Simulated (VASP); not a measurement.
# Te2Pt in VASP: single point with revPBE+D3(BJ)+U

Aim: the single point of Te2Pt with revPBE+D3(BJ)+U.

Program: VASP 6.6.1. These are calculated values, not measurements. Logs are shortened: lines on timing, memory, paths and dates and some standing lists are left out, and cuts for length are marked.

**1. The cell of the first run**

The cell holds a slab with vacuum, 6 atoms: a = 3.973 Å, b = 3.973 Å, c = 23.133 Å, α = 90.00°, β = 90.00°, γ = 120.00°.

**2. Single point, revPBE+D3(BJ)+U**

The input, INCAR:

```
ALGO = Normal
DIPOL = 0.5 0.5 0.401
EDIFF = 1E-6
ENCUT = 400
GGA = RE
GGA_COMPAT = False
IDIPOL = 3
ISIF = 2
ISMEAR = 0
IVDW = 12
LASPH = True
LCHARG = False
LDAU = True
LDAUJ = 0 0
LDAUL = -1 2
LDAUPRINT = 1
LDAUTYPE = 2
LDAUU = 0 6
LDIPOL = True
LMAXMIX = 4
LREAL = False
LWAVE = False
NBANDS = 31
NELM = 200
NELMDL = -8
PREC = Accurate
SIGMA = 0.05
```

The input, KPOINTS:

```
k-points
0
Gamma
  9 9 1
```

The input, POSCAR:

```
Te2Pt
1.0
    3.9734936308      0.0000000000      0.0000000000
   -1.9867468154      3.4411464260      0.0000000000
    0.0000000000      0.0000000000     23.1334672236
Te Pt
4 2
Direct
    0.6666666667      0.3333333333      0.1945233698
    0.3333333333      0.6666666667      0.3162834841
    0.8333333333      0.6666666667      0.4861672270
    1.1666666667      0.3333333333      0.6079273413
    0.0000000000      0.0000000000      0.2554034269
    1.5000000000      1.0000000000      0.5470472842
```

Potentials or basis: VASP PAW PBE potentials, release 64 (Te, Pt).

On the command line:

```console
cat potpaw_PBE.64/Te/POTCAR potpaw_PBE.64/Pt/POTCAR > POTCAR
mpirun -np 1 vasp_std > vasp.out
```

OUTCAR:

```text
EDIFF = 1E-6
   ENCUT = 400
   GGA = RE
   ISIF = 2
   ISMEAR = 0
   IVDW = 12
   LASPH = True
   LREAL = False
   NELM = 200
   NELMDL = -8
   PREC = Accurate
 IVDW          = 12

 ion  position               nearest neighbor table
   1  0.667  0.333  0.195-   5 2.69   5 2.69   5 2.69   2 3.63   2 3.63   2 3.63
   2  0.333  0.667  0.316-   5 2.69   5 2.69   5 2.69   1 3.63   1 3.63   1 3.63
   3  0.833  0.667  0.486-   6 2.69   6 2.69   6 2.69   4 3.63   4 3.63   4 3.63
   4  0.167  0.333  0.608-   6 2.69   6 2.69   6 2.69   3 3.63   3 3.63   3 3.63
   5  0.000  0.000  0.255-   1 2.69   1 2.69   1 2.69   2 2.69   2 2.69   2 2.69
   6  0.500  0.000  0.547-   4 2.69   4 2.69   4 2.69   3 2.69   3 2.69   3 2.69

  LATTYP: Found a hexagonal cell.
 ALAT       =     3.9734936308
 C/A-ratio  =     5.8219464716

  Lattice vectors:

 A1 = (   3.9734936308,   0.0000000000,   0.0000000000)
 A2 = (  -1.9867468154,   3.4411464260,   0.0000000000)
 A3 = (   0.0000000000,   0.0000000000,  23.1334672236)

Analysis of symmetry for initial positions (statically):
=====================================================================
 Subroutine PRICEL returns:
 Original cell was already a primitive cell.

 Routine SETGRP: Setting up the symmetry group for a
 hexagonal supercell.

 Subroutine GETGRP returns: Found  4 space group operations
 (whereof  2 operations were pure point group operations)
 out of a pool of 24 trial point group operations.

The static configuration has the point symmetry C_1h.
 The point group associated with its full space group is C_2v.

Analysis of symmetry for dynamics (positions and initial velocities):
=====================================================================
 Subroutine PRICEL returns:
 Original cell was already a primitive cell.

 Routine SETGRP: Setting up the symmetry group for a
 hexagonal supercell.

 Subroutine GETGRP returns: Found  4 space group operations
 (whereof  2 operations were pure point group operations)
 out of a pool of 24 trial point group operations.

The dynamic configuration has the point symmetry C_1h.
 The point group associated with its full space group is C_2v.
[... 207 lines left out ...]
  o =  0.7518  v =  0.0000  0.0000  0.0000  0.0000  0.0000  0.0000  0.8147 -0.0001  0.0000  0.5799      0.0000  0.0000  0.0000  0.0000  0.0000  0.0000  0.0000  0.0000  0.0000  0.0000
  o =  0.7519  v =  0.0000  0.0000  0.0000  0.0000  0.0000 -0.5803  0.0000  0.0000 -0.8144  0.0000      0.0000  0.0000  0.0000  0.0000  0.0000  0.0000  0.0000  0.0000  0.0000  0.0000
  o =  0.7519  v = -0.5803  0.0000  0.0000 -0.8144  0.0000  0.0000  0.0000  0.0000  0.0000  0.0000      0.0000  0.0000  0.0000  0.0000  0.0000  0.0000  0.0000  0.0000  0.0000  0.0000
  o =  0.9380  v =  0.0000  0.0000  0.0000  0.0000  0.0000  0.0000 -0.0155 -0.9996  0.0000  0.0216      0.0000  0.0000  0.0000  0.0000  0.0000  0.0000  0.0000  0.0000  0.0000  0.0000
  o =  0.9380  v =  0.0000 -0.0155 -0.9996  0.0000  0.0216  0.0000  0.0000  0.0000  0.0000  0.0000      0.0000  0.0000  0.0000  0.0000  0.0000  0.0000  0.0000  0.0000  0.0000  0.0000
  o =  0.9390  v =  0.0000 -0.5797  0.0266  0.0000  0.8144  0.0000  0.0000  0.0000  0.0000  0.0000      0.0000  0.0000  0.0000  0.0000  0.0000  0.0000  0.0000  0.0000  0.0000  0.0000
  o =  0.9390  v =  0.0000  0.0000  0.0000  0.0000  0.0000  0.0000 -0.5797  0.0266  0.0000  0.8144      0.0000  0.0000  0.0000  0.0000  0.0000  0.0000  0.0000  0.0000  0.0000  0.0000
  o =  0.9391  v = -0.8144  0.0000  0.0000  0.5803  0.0000  0.0000  0.0000  0.0000  0.0000  0.0000      0.0000  0.0000  0.0000  0.0000  0.0000  0.0000  0.0000  0.0000  0.0000  0.0000
  o =  0.9391  v =  0.0000  0.0000  0.0000  0.0000  0.0000 -0.8144  0.0000  0.0000  0.5803  0.0000      0.0000  0.0000  0.0000  0.0000  0.0000  0.0000  0.0000  0.0000  0.0000  0.0000

 number of electron      43.9999995 magnetization

 dipolmoment           0.000000      0.000000     -0.000003 electrons x Angstroem

 Free energy of the ion-electron system (eV)
  ---------------------------------------------------
  ext. energy  EPLUGINS =         0.00000000
  ---------------------------------------------------
  free energy    TOTEN  =       -17.03487579 eV

  energy without entropy =      -17.03487508  energy(sigma->0) =      -17.03487544

 E-fermi :   1.6335     XC(G=0):  -5.6520

 val. band max:        1.5012310296   @ k =   0.0000   0.0000   0.0000
 cond. band min:       1.7750707656   @ k =   0.0000   0.2222   0.0000
 fundamental gap:      0.2738397360
 Fermi energy:         1.6335316799

 k-point     1 :       0.0000    0.0000    0.0000
  band No.  band energies     occupation
      1     -11.4689      2.00000
      2     -11.4291      2.00000
      3      -9.6300      2.00000
      4      -9.5316      2.00000
      5      -4.7413      2.00000
      6      -4.6001      2.00000
[... 805 lines left out ...]
     30       7.5028      0.00000
     31       7.8848      0.00000

 [... further k-points ...]

------------------------ aborting loop because EDIFF is reached ----------------------------------------

 vacuum level on the upper side and lower side of the slab       (xc-potential included)        -0.189        -0.188

 Edisp (eV)   -4.52098

 E8    (eV) :    -3.2897

  FORCE on cell =-STRESS in cart. coord.  units (eV):
  Direction    XX          YY          ZZ          XY          YZ          ZX
  --------------------------------------------------------------------------------------
  -------------------------------------------------------------------------------------
  Total      -4.04399    -4.18373    -3.13626     0.00000     0.00000     0.00000
  in kB     -20.48348   -21.19131   -15.88571     0.00000     0.00000     0.00000
  external pressure =      -19.19 kB  Pullay stress =        0.00 kB

 VOLUME and BASIS-vectors are now :
 -----------------------------------------------------------------------------
  energy-cutoff  :      400.00
  volume of cell :      316.31
      direct lattice vectors                 reciprocal lattice vectors
     3.973493631  0.000000000  0.000000000     0.251667699  0.145300414  0.000000000
    -1.986746815  3.441146426  0.000000000     0.000000000  0.290600828  0.000000000
     0.000000000  0.000000000 23.133467224     0.000000000  0.000000000  0.043227416

 POSITION                                       TOTAL-FORCE (eV/Angst)
 -----------------------------------------------------------------------------------
      1.98675      1.14705      4.50000         0.000000      0.007694      0.308931
     -0.00000      2.29410      7.31673        -0.000000     -0.001930     -0.120267
      1.98675      2.29410     11.24673        -0.000000     -0.001930      0.120267
      0.00000      1.14705     14.06347         0.000000      0.007694     -0.308931
      0.00000      0.00000      5.90837        -0.000000     -0.005764      0.087933
      1.98675      0.00000     12.65510        -0.000000     -0.005764     -0.087933
 -----------------------------------------------------------------------------------
    total drift:                                0.000000      0.000174     -0.000091

  FREE ENERGIE OF THE ION-ELECTRON SYSTEM (eV)
  ---------------------------------------------------
  free  energy   TOTEN  =       -21.5558553250 eV

  energy  without entropy=      -21.5558546196  energy(sigma->0) =      -21.55585497

 vacuum level on the upper side and lower side of the slab         5.759         5.763
```

stdout:

```text
POSCAR found type information on POSCAR TePt
 POSCAR found :  2 types and       6 ions
 scaLAPACK will be used
 -----------------------------------------------------------------------------
|                                                                             |
|                                                                             |
|     You enforced a specific xc type in the INCAR file but a different       |
|     I HOPE YOU KNOW WHAT YOU ARE DOING!                                     |
|                                                                             |
 -----------------------------------------------------------------------------

 LDA part: xc-table for (Slater+PW92), standard interpolation
 POSCAR, INCAR and KPOINTS ok, starting setup
 FFT: planning ... GRIDC
 FFT: planning ... GRID_SOFT
 FFT: planning ... GRID
 WAVECAR not read
 entering main loop
```

It took 4.4 min on 1 thread of Oxide Virtual Turin-like, shared host; peak memory 0.4 GiB.

What came out:

```yaml
Free_energy: -21.5559 eV
Largest_force: 0.309 eV/Å
Band_gap_on_the_k_mesh: 0.27 eV (least direct gap 0.61 eV)
Dispersion_energy_per_atom: -0.753 eV
```

Forces in eV/Å, atoms in the order of the input:
```
Te   0.000  0.008  0.309
Te   0.000 -0.002 -0.120
Te   0.000 -0.002  0.120
Te   0.000  0.008 -0.309
Pt   0.000 -0.006  0.088
Pt   0.000 -0.006 -0.088
```

Levels at points of the mesh, in eV from the valence-band top:
| k point | band 18 | band 19 | band 20 | band 21 | band 22 | band 23 | band 24 | band 25 | band 26 | band 27 |
| --- | --- | --- | --- | --- | --- | --- | --- | --- | --- | --- |
| (0.00, 0.00, 0.00) | -0.40 | -0.07 | -0.05 | -0.02 | 0.00 | 1.97 | 2.01 | 2.04 | 2.08 | 3.63 |

Eigenvalues of the final occupation matrices:
```tsv
site	spin	trace	eigenvalues
site 5 d	1	4.32	0.75 0.75 0.94 0.94 0.94
site 5 d	2	4.32	0.75 0.75 0.94 0.94 0.94
site 6 d	1	4.32	0.75 0.75 0.94 0.94 0.94
site 6 d	2	4.32	0.75 0.75 0.94 0.94 0.94
```

Caveat: the PAW data sets were made with another functional, which shifts forces and pressure a little; spin-orbit coupling is left out, which moves the levels of the heavy elements; the U is typed as a test and isn't derived for this compound.
